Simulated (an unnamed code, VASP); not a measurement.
# Two plane-wave programs on ZnS

```
CELL_PARAMETERS angstrom
0.00000 2.70465 2.70465
2.70465 0.00000 2.70465
2.70465 2.70465 0.00000
ATOMIC_POSITIONS crystal
Zn 0.00000 0.00000 0.00000
S 0.73039 0.75000 0.75000
```

Change from the starting cell: all S atoms moved +0.075 Å, as atom 2 towards its neighbour atom 2 (S) at 3.825 Å.

Alike in both runs: task single point; functional LDA; k mesh 10 × 10 × 10; occupations gaussian, width 0.05 eV; no spin polarisation.

|  | VASP | unnamed code |
| --- | --- | --- |
| version | VASP 6.6.1 | unnamed code |
| potentials or method | VASP PAW LDA potentials, release 64 (Zn, S) | scalar-relativistic, plane waves, PAW |
| plane-wave cutoff (eV) | 520 | 420 |
| valence electrons in the cell | 18 | 18 |

VASP gave:

* gap on the k mesh at the Fermi level (eV): 1.82
* least direct gap on the mesh (eV): 1.82
* pressure (GPa): -4.4
* traceless stress, the component that is largest in VASP (GPa): -0.97
* rms of the force components (eV/Å): 0.239

Q: What did the unnamed code give for the same quantities?

A: gap on the k mesh at the Fermi level (eV): 1.79; least direct gap on the mesh (eV): 1.79; pressure (GPa): -4.6; traceless stress, the component that is largest in VASP (GPa): -0.95; rms of the force components (eV/Å): 0.237.

LDA's correlation is that of Perdew and Zunger in VASP and of Perdew and Wang (1992) in the unnamed code. Atom by atom the forces differ by 0.002 eV/Å (rms over components).
